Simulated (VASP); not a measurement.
# KF (Pm-3m) in VASP: G0W0 quasiparticle levels with r2SCAN

Aim: the G0W0 quasiparticle levels of KF with r2SCAN.

All numbers are computed with VASP 6.6.1; they aren't measurements. Logs are shortened: lines on timing, memory, paths and dates and some standing lists are left out, and cuts for length are marked.

### 1 The cell of the first run

It takes space group Pm-3m (No. 221, cubic). The conventional cell has a = 3.179 Å, b = 3.179 Å, c = 3.179 Å, α = 90.00°, β = 90.00°, γ = 90.00°. K (site symmetry m-3m) has 8 F at 2.75 Å and 6 K at 3.18 Å within 3.6 Å. Within 3.6 Å of F (site symmetry m-3m) lie 8 K at 2.75 Å and 6 F at 3.18 Å.

### 2 G0W0 quasiparticle levels, r2SCAN

Input file POSCAR:

```
KF
1.0
    3.1788706642      0.0000000000      0.0000000000
    0.0000000000      3.1788706642      0.0000000000
    0.0000000000      0.0000000000      3.1788706642
K F
1 1
Direct
    0.0000000000      0.0000000000      0.0000000000
    0.5000000000      0.5000000000      0.5000000000
```

Input file INCAR.step1:

```
SYSTEM = KF
  PREC = Accurate
  ENCUT = 500
  EDIFF = 1E-8
  ISMEAR = 0
  SIGMA = 0.01
  LREAL = .False.
  LASPH = .True.
  NELM = 80
  ALGO = Normal
  LWAVE = .True.
  LCHARG = .False.
  METAGGA = R2SCAN
  LMIXTAU = .True.
```

Input file INCAR.step2:

```
SYSTEM = KF
  PREC = Accurate
  ENCUT = 500
  EDIFF = 1E-8
  ISMEAR = 0
  SIGMA = 0.01
  LREAL = .False.
  LASPH = .True.
  NELM = 1
  ALGO = Exact
  LWAVE = .True.
  LCHARG = .False.
  METAGGA = R2SCAN
  LMIXTAU = .True.
  NBANDS = 349
  LOPTICS = .True.
  ISTART = 1
```

Input file INCAR.step3:

```
SYSTEM = KF
  PREC = Accurate
  ENCUT = 500
  EDIFF = 1E-8
  ISMEAR = 0
  SIGMA = 0.01
  LREAL = .False.
  LASPH = .True.
  ALGO = EVGW0
  LWAVE = .False.
  LCHARG = .False.
  METAGGA = R2SCAN
  LMIXTAU = .True.
  NELMGW = 1
  NBANDS = 349
  ENCUTGW = 200
  NOMEGA = 96
  PRECFOCK = Fast
  ISTART = 1
  NBANDSGW = 16
  OMEGAMAX = 20
```

Input file KPOINTS:

```
regular mesh
0
Gamma
  6 6 6
  0 0 0
```

Potentials or basis: VASP PAW PBE potentials, release 64 (K_sv_GW, F_GW).

On the command line:

```console
> cat potpaw_PBE.64/K_sv_GW/POTCAR potpaw_PBE.64/F_GW/POTCAR > POTCAR
> cp INCAR.step1 INCAR
> mpirun -np 1 vasp_std > vasp.out
> cp INCAR.step2 INCAR
> mpirun -np 1 vasp_std > vasp.out
> cp INCAR.step3 INCAR
> mpirun -np 1 vasp_std > vasp.out
```

OUTCAR:

```text
SYSTEM = KF
   PREC = Accurate
   ENCUT = 500
   EDIFF = 1E-8
   ISMEAR = 0
   LREAL = .False.
   LASPH = .True.
   METAGGA = R2SCAN
   NELMGW = 1
   ENCUTGW = 200
   PRECFOCK = Fast
   ISTART = 1

 ion  position               nearest neighbor table
   1  0.000  0.000  0.000-
   2  0.500  0.500  0.500-

  LATTYP: Found a simple cubic cell.
 ALAT       =     3.1788706642

  Lattice vectors:

 A1 = (   3.1788706642,   0.0000000000,   0.0000000000)
 A2 = (   0.0000000000,   3.1788706642,   0.0000000000)
 A3 = (   0.0000000000,   0.0000000000,   3.1788706642)

Analysis of symmetry for initial positions (statically):
=====================================================================
 Subroutine PRICEL returns:
 Original cell was already a primitive cell.

 Routine SETGRP: Setting up the symmetry group for a
 simple cubic supercell.

 Subroutine GETGRP returns: Found 48 space group operations
 (whereof 48 operations were pure point group operations)
 out of a pool of 48 trial point group operations.

The static configuration has the point symmetry O_h .

Analysis of symmetry for dynamics (positions and initial velocities):
=====================================================================
 Subroutine PRICEL returns:
 Original cell was already a primitive cell.

 Routine SETGRP: Setting up the symmetry group for a
 simple cubic supercell.

 Subroutine GETGRP returns: Found 48 space group operations
 (whereof 48 operations were pure point group operations)
 out of a pool of 48 trial point group operations.

The dynamic configuration has the point symmetry O_h .

 Subroutine INISYM returns: Found 48 space group operations
 (whereof 48 operations are pure point group operations),
 and found     1 'primitive' translations

----------------------------------------------------------------------------------------

                                     Primitive cell

  volume of cell :      32.1232

  direct lattice vectors                    reciprocal lattice vectors
     3.178870664  0.000000000  0.000000000     0.314577127  0.000000000  0.000000000
     0.000000000  3.178870664  0.000000000     0.000000000  0.314577127  0.000000000
     0.000000000  0.000000000  3.178870664     0.000000000  0.000000000  0.314577127

  length of vectors
     3.178870664  3.178870664  3.178870664     0.314577127  0.314577127  0.314577127

  position of ions in fractional coordinates (direct lattice)
     0.000000000  0.000000000  0.000000000
     0.500000000  0.500000000  0.500000000

  ion indices of the primitive-cell ions
   primitive index   ion index
                 1           1
                 2           2

----------------------------------------------------------------------------------------

 KPOINTS: regular mesh

Automatic generation of k-mesh.
 Grid dimensions read from file:
 generate k-points for:    6    6    6

 Generating k-lattice:

  Cartesian coordinates                     Fractional coordinates (reciprocal lattice)
     0.052429521  0.000000000  0.000000000     0.166666667  0.000000000  0.000000000
     0.000000000  0.052429521  0.000000000     0.000000000  0.166666667  0.000000000
     0.000000000  0.000000000  0.052429521     0.000000000  0.000000000  0.166666667

  Length of vectors
     0.052429521  0.052429521  0.052429521

  Shift w.r.t. Gamma in fractional coordinates (k-lattice)
     0.000000000  0.000000000  0.000000000

 Subroutine IBZKPT returns following result:
 ===========================================

 Found     20 irreducible k-points:

 Following reciprocal coordinates:
            Coordinates               Weight
  0.000000  0.000000  0.000000      1.000000
  0.166667  0.000000  0.000000      6.000000
  0.333333  0.000000  0.000000      6.000000
  0.500000  0.000000  0.000000      3.000000
  0.166667  0.166667  0.000000     12.000000
  0.333333  0.166667  0.000000     24.000000
[... 12 lines left out ...]
  0.500000  0.500000  0.333333      6.000000
  0.500000  0.500000  0.500000      1.000000
   k-points           NKPTS =     20   k-points in BZ     NKDIM =    216   number of bands    NBANDS=    349
   number of dos      NEDOS =    301   number of ions     NIONS =      2
   total plane-waves  NPLWV =  13824
   dimension x,y,z NGX =    24 NGY =   24 NGZ =   24
   dimension x,y,z NGXF=    48 NGYF=   48 NGZF=   48
   ions per type =               1   1
   NGX,Y,Z   is equivalent  to a cutoff of  12.55, 12.55, 12.55 a.u.
   NGXF,Y,Z  is equivalent  to a cutoff of  25.10, 25.10, 25.10 a.u.
 SYSTEM =  KF
   PREC   = accura    normal or accurate (medium, high low for compatibility)
   ISTART =      1    job   : 0-new  1-cont  2-samecut
   ICHARG =      0    charge: 1-file 2-atom 10-const
   ISPIN  =      1    spin polarized calculation?
   LNONCOLLINEAR =      F non collinear calculations
   LSORBIT =      F    spin-orbit coupling
   LASPH  =      T    aspherical Exc in radial PAW
   ENCUT  =  500.0 eV  36.75 Ry    6.06 a.u.   5.80  5.80  5.80*2*pi/ulx,y,z
   NELM   =     60;   NELMIN=  2; NELMDL=  0     # of ELM steps
   EDIFF  = 0.1E-07   stopping-criterion for ELM
   LREAL  =      F    real-space projection
   EDIFFG = 0.1E-06   stopping-criterion for IOM
   NSW    =      0    number of steps for IOM
   IBRION =     -1    ionic relax: 0-MD 1-quasi-New 2-CG
   NFREE  =      0    steps in history (QN), initial steepest desc. (CG)
   ISIF   =      0    stress and relaxation
   ISYM   =      3    0-nonsym 1-usesym 2-fastsym
   POTIM  = 0.5000    time-step for ionic-motion
   TEBEG  =    0.0;   TEEND  =   0.0 temperature during run
   PSTRESS=    0.0 pullay stress
   NELECT =      16.0000    total number of electrons
   NUPDOWN=      -1.0000    fix difference up-down
   EMIN   =  10.00;   EMAX   =-10.00  energy-range for DOS
   EFERMI =   0.00;   METHOD = LEGACY
   ISMEAR =     0;   SIGMA  =   0.01  broadening in eV -4-tet -1-fermi 0-gaus
   EFERMI_NEDOS =   21; number of points for ismear=-14 and -15
   IALGO  =     38    algorithm
   IMIX   =      4    mixing-type and parameters
     AMIX     =   0.40;   BMIX     =  1.00
     AMIX_MAG =   1.60;   BMIX_MAG =  1.00
  volume/ion in A,a.u.               =      16.06       108.39
  Fermi-wavevector in a.u.,A,eV,Ry     =   1.297703  2.452303 22.912660  1.684033
  Thomas-Fermi vector in A             =   2.429078
   LORBIT       =      0    0 simple, 1 ext, 2 COOP (PROOUT), +10 PAW based schemes
   METAGGA = R2SCAN    functional components
   LHFCALC =     T    Hartree Fock is set to
   PRECFOCK=fast      Normal, Fast or Accurate (Low or Medium for compatibility)
   ENCUT4O =  -1.0   cutoff for four orbital integrals eV
   NKREDX  =     1    reduce k-point grid by
   NKREDY  =     1    reduce k-point grid by
   NKREDZ  =     1    reduce k-point grid by
   AEXX    =    1.0000 exact exchange contribution
   HFSCREEN=    0.0000 screening length (either q_TF or 0.3 A-1)
   HFSCREENC=   0.0000 screening length for correlation (either q_TF or 0.3 A-1)
   ENCUTFOCK=  -1.0 apply spherical cutoff to Coloumb kernel
   IVDW    =     0    specifies the selected vdW correction
   LEPSILON=     F    determine dielectric tensor
   LRPA    =     F    only Hartree local field effects (RPA)
   LRPAFORCE           =     F    calculate RPA forces
   ENCUTGW             = 200.0    cutoff for response function in eV
   ENCUTGWSOFT         = 160.0    soft cutoff for Coulomb kernel in GW response function in eV
   ENCUTLF             =  -1.0    cutoff for local field effects
   NELMGW              =     1    number of iterations in solving QP/BSE equation
   NELMHF              =     1    number of iterations in the inner HF iteration
   NKREDLFX            =     1    NKREDLFY  =   1   NKREDLFZ  =   1
 non-spin polarized calculation
 Gauss-broadening in eV      SIGMA  =   0.01
  energy-cutoff  :      500.00
  volume of cell :       32.12
 maximum number of plane-waves:       840
 NGX is ok and might be reduce to    24
   NGX = 11   NGY = 11   NGZ = 11
 maximum number of plane-waves:       216

 QP shifts <psi_nk| G(iteration)W_0 |psi_nk>: iteration 1
 for sc-GW calculations column KS-energies equals QP-energies in previous step
 and V_xc(KS)=  KS-energies - (<T + V_ion + V_H > + <T+V_H+V_ion>^1  + <V_x>^1)

 k-point   1 :       0.0000    0.0000    0.0000
  band No.  KS-energies  QP-energies   sigma(KS)   V_xc(KS)     V^pw_x(r,r')   Z            occupation Imag(sigma)

      1     -27.3411     -28.7007     -21.8481     -19.7147     -30.6277       0.6373       2.0000       0.3439
      2     -19.6170     -21.8187     -28.1591     -24.8712     -37.0225       0.6696       2.0000       0.4592
      3      -9.4995     -12.5790     -22.4529     -18.7768     -24.9704       0.8377       2.0000       0.0335
      4      -9.4995     -12.5790     -22.4529     -18.7768     -24.9704       0.8377       2.0000       0.0335
      5      -9.4995     -12.5790     -22.4529     -18.7768     -24.9704       0.8377       2.0000       0.0335
      6       0.4329      -1.6285     -25.3611     -22.7923     -29.8422       0.8025       2.0000       0.0505
[... 8 lines left out ...]
     15      23.6573      25.7438      -7.8029     -10.1703      -3.7373       0.8813       0.0000      -0.1900
     16      23.6573      25.7438      -7.8029     -10.1703      -3.7373       0.8813       0.0000      -0.1900

 k-point   2 :       0.1667    0.0000    0.0000
  band No.  KS-energies  QP-energies   sigma(KS)   V_xc(KS)     V^pw_x(r,r')   Z            occupation Imag(sigma)

      1     -27.3000     -28.6687     -21.8857     -19.7480     -30.6472       0.6403       2.0000       0.3434
      2     -19.6302     -21.8331     -28.1300     -24.8430     -36.9962       0.6702       2.0000       0.4626
      3      -9.7125     -12.8252     -22.2934     -18.5972     -24.8323       0.8421       2.0000       0.0374
      4      -9.4652     -12.5476     -22.4844     -18.8123     -24.9902       0.8394       2.0000       0.0319
      5      -9.4652     -12.5476     -22.4844     -18.8123     -24.9902       0.8394       2.0000       0.0319
      6       0.0750      -2.0487     -24.5667     -21.9102     -28.9467       0.7994       2.0000       0.0497
[... 8 lines left out ...]
     15      21.6771      23.4389      -9.3287     -11.4102      -5.0810       0.8464       0.0000      -0.1772
     16      21.8934      23.3005      -6.8231      -8.4269      -2.8780       0.8773       0.0000      -0.1602

 k-point   3 :       0.3333    0.0000    0.0000
  band No.  KS-energies  QP-energies   sigma(KS)   V_xc(KS)     V^pw_x(r,r')   Z            occupation Imag(sigma)

      1     -27.2159     -28.6041     -21.9613     -19.8178     -30.6885       0.6476       2.0000       0.3418
      2     -19.6599     -21.8643     -28.0605     -24.7746     -36.9307       0.6709       2.0000       0.4701
      3     -10.1078     -13.2668     -22.0480     -18.3116     -24.6333       0.8455       2.0000       0.0424
      4      -9.3951     -12.4787     -22.5500     -18.8857     -25.0313       0.8415       2.0000       0.0288
      5      -9.3951     -12.4787     -22.5500     -18.8857     -25.0313       0.8415       2.0000       0.0288
      6      -0.5464      -2.7914     -23.4529     -20.6447     -27.7325       0.7995       2.0000       0.0516
[... 314 lines left out ...]
      1     -26.9475     -28.3839     -22.2158     -20.0491     -30.8530       0.6629       2.0000       0.3429
      2     -19.4658     -21.6718     -28.4230     -25.1430     -37.2946       0.6726       2.0000       0.4401
      3     -10.2493     -13.4337     -21.8421     -18.0590     -24.4195       0.8417       2.0000       0.0385
      4     -10.2493     -13.4337     -21.8421     -18.0590     -24.4195       0.8417       2.0000       0.0385
      5      -9.9657     -13.1230     -22.0826     -18.3361     -24.6055       0.8427       2.0000       0.0328
      6      -0.5508      -2.7837     -23.6193     -20.8236     -27.9437       0.7987       2.0000       0.0522
[... 8 lines left out ...]
     15      17.4860      18.5967      -8.0706      -9.3745      -4.2393       0.8517       0.0000      -0.0454
     16      19.6968      22.1590      -9.5964     -12.5074      -5.4484       0.8459       0.0000      -0.0670

 k-point  20 :       0.5000    0.5000    0.5000
  band No.  KS-energies  QP-energies   sigma(KS)   V_xc(KS)     V^pw_x(r,r')   Z            occupation Imag(sigma)

      1     -26.9163     -28.3570     -22.2471     -20.0762     -30.8732       0.6637       2.0000       0.3416
      2     -19.4445     -21.6445     -28.4600     -25.1827     -37.3306       0.6713       2.0000       0.4364
      3     -10.1842     -13.3623     -21.9166     -18.1390     -24.4623       0.8413       2.0000       0.0337
      4     -10.1842     -13.3623     -21.9166     -18.1390     -24.4623       0.8413       2.0000       0.0337
      5     -10.1842     -13.3623     -21.9166     -18.1390     -24.4623       0.8413       2.0000       0.0337
      6      -0.6885      -2.9375     -23.3335     -20.5161     -27.6500       0.7983       2.0000       0.0536
[... 8 lines left out ...]
     15      17.6073      18.6034      -7.6011      -8.7641      -3.7623       0.8565       0.0000      -0.0462
     16      17.6073      18.6034      -7.6011      -8.7641      -3.7623       0.8565       0.0000      -0.0462
```

Wall time 15 min (1 thread of Intel Xeon 6975P-C (Granite Rapids), shared host); peak memory 1.6 GiB.

What came out:

| Quantity | Value |
| --- | --- |
| Quasiparticle gap | 10.77 eV |
| Least direct quasiparticle gap | 10.81 eV |
| Band gap of the starting levels on the mesh | 7.74 eV |
| Least direct gap of the starting levels on the mesh | 7.77 eV |

Caveat: bands, screening cutoff and mesh are small and nothing is extrapolated, so the quasiparticle values aren't converged; the structure was generated, so it needn't be the stable form of KF.
